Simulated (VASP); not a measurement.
# BeTe (F-43m) in VASP: a series of runs

Runs on BeTe. Level: PBEsol. Tasks: single point.

Program: VASP 6.6.1. These are calculated values, not measurements. Logs are shortened: lines on timing, memory, paths and dates and some standing lists are left out, and cuts for length are marked.

## Step 1: The cell of the first run

It takes space group F-43m (No. 216, cubic). Conventional cell: a = 5.630 Å, b = 5.630 Å, c = 5.630 Å, α = 90.00°, β = 90.00°, γ = 90.00°. Be (site symmetry -43m) has 4 Te at 2.44 Å within 3.2 Å. Within 3.2 Å of Te (site symmetry -43m) lie 4 Be at 2.44 Å.

## Step 2: Single point, PBEsol

The input, INCAR:

```
PREC     = Accurate       # precision mode
ENCUT    = 600            # plane-wave cutoff, eV
EDIFF    = 1E-6           # SCF threshold, eV
ISMEAR   = 0              # smearing method
SIGMA    = 0.1            # smearing width, eV
LREAL    = F              # projectors in reciprocal space
LASPH    = T              # aspherical terms in the spheres
NELM     = 120            # most SCF steps
ALGO     = Normal         # electronic algorithm
ISIF     = 2              # what is computed and relaxed
LWAVE    = F              # write WAVECAR
LCHARG   = F              # write CHGCAR
GGA      = PS             # functional
NBANDS   = 11             # bands
GGA_COMPAT= F
```

The input, KPOINTS:

```
regular mesh
0
Gamma
  6 6 6
```

The input, POSCAR:

```
BeTe
1.0
    0.0000000000      2.8150000000      2.8150000000
    2.8150000000      0.0000000000      2.8150000000
    2.8150000000      2.8150000000      0.0000000000
Be Te
1 1
Direct
    0.0000000000      0.0000000000      0.0000000000
    0.2500000000      0.2500000000      0.2500000000
```

Potentials or basis: VASP PAW PBE potentials, release 64 (Be, Te).

On the command line:

```
$ cat potpaw_PBE.64/Be/POTCAR potpaw_PBE.64/Te/POTCAR > POTCAR
$ mpirun -np 1 vasp_std > vasp.out
```

OUTCAR:

```text
PREC = Accurate
   ENCUT = 600
   EDIFF = 1E-6
   ISMEAR = 0
   LREAL = F
   LASPH = T
   NELM = 120
   ISIF = 2
   GGA = PS

 ion  position               nearest neighbor table
   1  0.000  0.000  0.000-   2 2.44   2 2.44   2 2.44   2 2.44
   2  0.250  0.250  0.250-   1 2.44   1 2.44   1 2.44   1 2.44

  LATTYP: Found a face centered cubic cell.
 ALAT       =     5.6300000000

  Lattice vectors:

 A1 = (   0.0000000000,   2.8150000000,   2.8150000000)
 A2 = (   2.8150000000,   0.0000000000,   2.8150000000)
 A3 = (   2.8150000000,   2.8150000000,   0.0000000000)

Analysis of symmetry for initial positions (statically):
=====================================================================
 Subroutine PRICEL returns:
 Original cell was already a primitive cell.

 Routine SETGRP: Setting up the symmetry group for a
 face centered cubic supercell.

 Subroutine GETGRP returns: Found 24 space group operations
 (whereof 24 operations were pure point group operations)
 out of a pool of 48 trial point group operations.

The static configuration has the point symmetry T_d .

Analysis of symmetry for dynamics (positions and initial velocities):
=====================================================================
 Subroutine PRICEL returns:
 Original cell was already a primitive cell.

 Routine SETGRP: Setting up the symmetry group for a
 face centered cubic supercell.

 Subroutine GETGRP returns: Found 24 space group operations
 (whereof 24 operations were pure point group operations)
 out of a pool of 48 trial point group operations.

The dynamic configuration has the point symmetry T_d .

 Subroutine INISYM returns: Found 24 space group operations
 (whereof 24 operations are pure point group operations),
 and found     1 'primitive' translations

----------------------------------------------------------------------------------------

                                     Primitive cell

  volume of cell :      44.6134

  direct lattice vectors                    reciprocal lattice vectors
     0.000000000  2.815000000  2.815000000    -0.177619893  0.177619893  0.177619893
     2.815000000  0.000000000  2.815000000     0.177619893 -0.177619893  0.177619893
     2.815000000  2.815000000  0.000000000     0.177619893  0.177619893 -0.177619893

  length of vectors
     3.981011178  3.981011178  3.981011178     0.307646680  0.307646680  0.307646680

  position of ions in fractional coordinates (direct lattice)
     0.000000000  0.000000000  0.000000000
     0.250000000  0.250000000  0.250000000

  ion indices of the primitive-cell ions
   primitive index   ion index
                 1           1
                 2           2

----------------------------------------------------------------------------------------

 KPOINTS: regular mesh

Automatic generation of k-mesh.
 Grid dimensions read from file:
 generate k-points for:    6    6    6

 Generating k-lattice:

  Cartesian coordinates                     Fractional coordinates (reciprocal lattice)
    -0.029603316  0.029603316  0.029603316     0.166666667  0.000000000  0.000000000
     0.029603316 -0.029603316  0.029603316     0.000000000  0.166666667  0.000000000
     0.029603316  0.029603316 -0.029603316     0.000000000  0.000000000  0.166666667

  Length of vectors
     0.051274447  0.051274447  0.051274447

  Shift w.r.t. Gamma in fractional coordinates (k-lattice)
     0.000000000  0.000000000  0.000000000

 Subroutine IBZKPT returns following result:
 ===========================================

 Found     16 irreducible k-points:

 Following reciprocal coordinates:
            Coordinates               Weight
  0.000000  0.000000  0.000000      1.000000
  0.166667  0.000000  0.000000      8.000000
  0.333333  0.000000  0.000000      8.000000
  0.500000  0.000000  0.000000      4.000000
  0.166667  0.166667  0.000000      6.000000
  0.333333  0.166667  0.000000     24.000000
[... 8 lines left out ...]
 -0.333333  0.333333  0.166667     24.000000
 -0.333333  0.500000  0.166667     12.000000
   k-points           NKPTS =     16   k-points in BZ     NKDIM =     16   number of bands    NBANDS=     11
   number of dos      NEDOS =    301   number of ions     NIONS =      2
   total plane-waves  NPLWV =  32768
   dimension x,y,z NGX =    32 NGY =   32 NGZ =   32
   dimension x,y,z NGXF=    64 NGYF=   64 NGZF=   64
   ions per type =               1   1
   NGX,Y,Z   is equivalent  to a cutoff of  13.36, 13.36, 13.36 a.u.
   NGXF,Y,Z  is equivalent  to a cutoff of  26.73, 26.73, 26.73 a.u.
 SYSTEM =  unknown system
   PREC   = accura    normal or accurate (medium, high low for compatibility)
   ISTART =      0    job   : 0-new  1-cont  2-samecut
   ICHARG =      2    charge: 1-file 2-atom 10-const
   ISPIN  =      1    spin polarized calculation?
   LNONCOLLINEAR =      F non collinear calculations
   LSORBIT =      F    spin-orbit coupling
   LASPH  =      T    aspherical Exc in radial PAW
   ENCUT  =  600.0 eV  44.10 Ry    6.64 a.u.   7.95  7.95  7.95*2*pi/ulx,y,z
   NELM   =    120;   NELMIN=  2; NELMDL= -5     # of ELM steps
   EDIFF  = 0.1E-05   stopping-criterion for ELM
   LREAL  =      F    real-space projection
   EDIFFG = 0.1E-04   stopping-criterion for IOM
   NSW    =      0    number of steps for IOM
   IBRION =     -1    ionic relax: 0-MD 1-quasi-New 2-CG
   NFREE  =      0    steps in history (QN), initial steepest desc. (CG)
   ISIF   =      2    stress and relaxation
   ISYM   =      2    0-nonsym 1-usesym 2-fastsym
   POTIM  = 0.5000    time-step for ionic-motion
   TEBEG  =    0.0;   TEEND  =   0.0 temperature during run
   PSTRESS=    0.0 pullay stress
   NELECT =       8.0000    total number of electrons
   NUPDOWN=      -1.0000    fix difference up-down
   EMIN   =  10.00;   EMAX   =-10.00  energy-range for DOS
   EFERMI =   0.00;   METHOD = LEGACY
   ISMEAR =     0;   SIGMA  =   0.10  broadening in eV -4-tet -1-fermi 0-gaus
   EFERMI_NEDOS =   21; number of points for ismear=-14 and -15
   IALGO  =     38    algorithm
   IMIX   =      4    mixing-type and parameters
     AMIX     =   0.40;   BMIX     =  1.00
     AMIX_MAG =   1.60;   BMIX_MAG =  1.00
  volume/ion in A,a.u.               =      22.31       150.53
  Fermi-wavevector in a.u.,A,eV,Ry     =   0.923173  1.744544 11.595543  0.852248
  Thomas-Fermi vector in A             =   2.048781
   LORBIT       =      0    0 simple, 1 ext, 2 COOP (PROOUT), +10 PAW based schemes
   GGA     = PS    functional components
   LHFCALC =     F    Hartree Fock is set to
   AEXX    =    0.0000 exact exchange contribution
   IVDW    =     0    specifies the selected vdW correction
   LEPSILON=     F    determine dielectric tensor
   LRPA    =     F    only Hartree local field effects (RPA)
 non-spin polarized calculation
 Gauss-broadening in eV      SIGMA  =   0.10
  energy-cutoff  :      600.00
  volume of cell :       44.61
 maximum number of plane-waves:      1524
   NGX = 15   NGY = 15   NGZ = 15

 number of electron       8.0000000 magnetization

 Free energy of the ion-electron system (eV)
  ---------------------------------------------------
  ext. energy  EPLUGINS =         0.00000000
  ---------------------------------------------------
  free energy    TOTEN  =        -8.20912829 eV

  energy without entropy =       -8.20912829  energy(sigma->0) =       -8.20912829

 E-fermi :   5.4432     XC(G=0):  -9.2048

 val. band max:        5.0173554881   @ k =   0.0000   0.0000   0.0000
 cond. band min:       6.8666618772   @ k =   0.5000   0.5000   0.0000
 fundamental gap:      1.8493063891
 Fermi energy:         5.4432341486

 k-point     1 :       0.0000    0.0000    0.0000
  band No.  band energies     occupation
      1      -7.3219      2.00000
      2       5.0174      2.00000
      3       5.0174      2.00000
      4       5.0174      2.00000
      5       8.6145      0.00000
      6       8.6145      0.00000
      7       8.6145      0.00000
      8       8.7560      0.00000
      9      13.2071      0.00000
     10      15.2595      0.00000
     11      15.2595      0.00000

 k-point     2 :       0.1667    0.0000    0.0000
  band No.  band energies     occupation
      1      -7.0620      2.00000
      2       3.0031      2.00000
      3       4.6366      2.00000
      4       4.6366      2.00000
      5       8.4416      0.00000
      6       9.1577      0.00000
      7       9.1577      0.00000
      8      10.7594      0.00000
      9      13.8198      0.00000
     10      14.0492      0.00000
     11      14.0492      0.00000

 k-point     3 :       0.3333    0.0000    0.0000
  band No.  band energies     occupation
      1      -6.4116      2.00000
      2       0.5272      2.00000
      3       4.0942      2.00000
      4       4.0942      2.00000
      5       8.1616      0.00000
      6       9.6066      0.00000
      7       9.6066      0.00000
      8      12.6818      0.00000
      9      14.2584      0.00000
     10      14.5771      0.00000
     11      14.5771      0.00000

 k-point     4 :       0.5000    0.0000    0.0000
  band No.  band energies     occupation
      1      -5.9699      2.00000
      2      -0.5653      2.00000
      3       3.8815      2.00000
      4       3.8815      2.00000
      5       8.0528      0.00000
      6       9.5719      0.00000
      7       9.5719      0.00000
      8      12.6810      0.00000
      9      15.8546      0.00000
     10      16.4833      0.00000
     11      16.4833      0.00000

 k-point     5 :       0.1667    0.1667    0.0000
  band No.  band energies     occupation
      1      -6.9747      2.00000
      2       3.3086      2.00000
      3       3.9965      2.00000
      4       3.9965      2.00000
      5       7.9964      0.00000
      6       9.9873      0.00000
      7      10.1577      0.00000
      8      10.1577      0.00000
      9      12.7861      0.00000
     10      14.5322      0.00000
     11      15.6929      0.00000
[... 99 lines left out ...]
 k-point    13 :       0.5000    0.5000    0.0000
  band No.  band energies     occupation
      1      -5.4772      2.00000
      2      -0.1183      2.00000
      3       2.3544      2.00000
      4       2.3544      2.00000
      5       6.8667      0.00000
      6       7.6275      0.00000
      7      14.7293      0.00000
      8      14.7293      0.00000
      9      16.5310      0.00000
     10      17.9408      0.00000
     11      18.3941      0.00000

 k-point    14 :       0.5000    0.3333    0.1667
  band No.  band energies     occupation
      1      -5.9204      2.00000
      2       0.6012      2.00000
      3       1.9394      2.00000
      4       3.0150      2.00000
      5       8.9074      0.00000
      6       9.8992      0.00000
      7      10.2316      0.00000
      8      12.7203      0.00000
      9      15.0343      0.00000
     10      15.3945      0.00000
     11      17.6442      0.00000

 k-point    15 :      -0.3333    0.3333    0.1667
  band No.  band energies     occupation
      1      -5.5925      2.00000
      2       0.1486      2.00000
      3       1.5009      2.00000
      4       2.5863      2.00000
      5       9.4251      0.00000
      6       9.6783      0.00000
      7      11.8740      0.00000
      8      12.1946      0.00000
      9      13.6641      0.00000
     10      16.8865      0.00000
     11      17.5704      0.00000

 k-point    16 :      -0.3333    0.5000    0.1667
  band No.  band energies     occupation
      1      -5.4513      2.00000
      2       0.2232      2.00000
      3       1.5997      2.00000
      4       1.8965      2.00000
      5       8.6338      0.00000
      6       9.2432      0.00000
      7      12.3043      0.00000
      8      12.6197      0.00000
      9      15.9372      0.00000
     10      16.7354      0.00000
     11      17.8445      0.00000

------------------------ aborting loop because EDIFF is reached ----------------------------------------

  FORCE on cell =-STRESS in cart. coord.  units (eV):
  Direction    XX          YY          ZZ          XY          YZ          ZX
  --------------------------------------------------------------------------------------
  -------------------------------------------------------------------------------------
  Total       -0.1399955     -0.1399955     -0.1399955     -0.0000000      0.0000000     -0.0000000
  in kB       -5.0275870     -5.0275870     -5.0275870     -0.0000000      0.0000000     -0.0000000
  external PRESSURE =      -5.0275870 kB  Pullay stress =       0.0000000 kB

 VOLUME and BASIS-vectors are now :
 -----------------------------------------------------------------------------
  energy-cutoff  :      600.00
  volume of cell :       44.61
      direct lattice vectors                 reciprocal lattice vectors
     0.000000000  2.815000000  2.815000000    -0.177619893  0.177619893  0.177619893
     2.815000000  0.000000000  2.815000000     0.177619893 -0.177619893  0.177619893
     2.815000000  2.815000000  0.000000000     0.177619893  0.177619893 -0.177619893

 POSITION                                       TOTAL-FORCE (eV/Angst)
 -----------------------------------------------------------------------------------
      0.00000      0.00000      0.00000         0.000000      0.000000      0.000000
      1.40750      1.40750      1.40750        -0.000000     -0.000000     -0.000000
 -----------------------------------------------------------------------------------
    total drift:                                0.000000      0.000000      0.000000

  FREE ENERGIE OF THE ION-ELECTRON SYSTEM (eV)
  ---------------------------------------------------
  free  energy   TOTEN  =        -8.2091282877 eV

  energy  without entropy=       -8.2091282877  energy(sigma->0) =       -8.20912829
```

Wall time 7.7 s (1 thread of Intel Xeon Platinum 8259CL at 2.50GHz (Skylake/Cascade Lake), shared host); peak memory 0.17 GiB.

Results:

* Free energy: -8.2091 eV
* Pressure: -0.5 GPa
* Band gap on the k mesh: 1.85 eV (least direct gap 3.60 eV)

Caveat: the PAW data sets were made with another functional, which shifts forces and pressure a little; spin-orbit coupling is left out, which moves the levels of the heavy elements.

## Step 3: Single point, PBEsol

This run uses another cell than the first one, of 22.01 Å³/atom.

The input, INCAR:

```
SYSTEM = BeTe
  PREC = Accurate
  ENCUT = 600
  EDIFF = 1E-6
  ISMEAR = 0
  SIGMA = 0.02
  LREAL = .False.
  LASPH = .True.
  NELM = 120
  ALGO = Normal
  ISIF = 2
  LWAVE = .False.
  LCHARG = .False.
  GGA = PS
  NBANDS = 11
  GGA_COMPAT = .False.
```

The input, KPOINTS:

```
regular mesh
0
Gamma
  10 10 10
  0 0 0
```

The input, POSCAR:

```
BeTe
1.0
    0.0000000000      2.8024722610      2.8024722610
    2.8024722610      0.0000000000      2.8024722610
    2.8024722610      2.8024722610      0.0000000000
Be Te
1 1
Direct
    0.0000000000      0.0000000000      0.0000000000
    0.2500000000      0.2500000000      0.2500000000
```

Potentials or basis: VASP PAW PBE potentials, release 64 (Be, Te).

On the command line:

```
$ cat potpaw_PBE.64/Be/POTCAR potpaw_PBE.64/Te/POTCAR > POTCAR
$ mpirun -np 1 vasp_std > vasp.out
```

It took 16 s on 1 thread of Intel Xeon Platinum 8259CL at 2.50GHz (Skylake/Cascade Lake), shared host; peak memory 0.18 GiB.

The run converged. Its results:

```yaml
Free_energy: -8.2165 eV
Pressure: 0.2 GPa
Band_gap_on_the_k_mesh: 1.82 eV (least direct gap 3.59 eV)
```

Levels at points of the mesh, in eV from the valence-band top:
```csv
k point,band 1,band 2,band 3,band 4,band 5,band 6,band 7,band 8
"(0.00, 0.00, 0.00)",-12.43,0.00,0.00,0.00,3.59,3.59,3.59,3.84
"(0.50, 0.00, 0.00)",-11.04,-5.67,-1.16,-1.16,3.07,4.55,4.55,7.66
"(0.50, 0.50, 0.00)",-10.54,-5.21,-2.71,-2.71,1.82,2.59,9.80,9.80
```

Caveat: the PAW data sets were made with another functional, which shifts forces and pressure a little; spin-orbit coupling is left out, which moves the levels of the heavy elements.
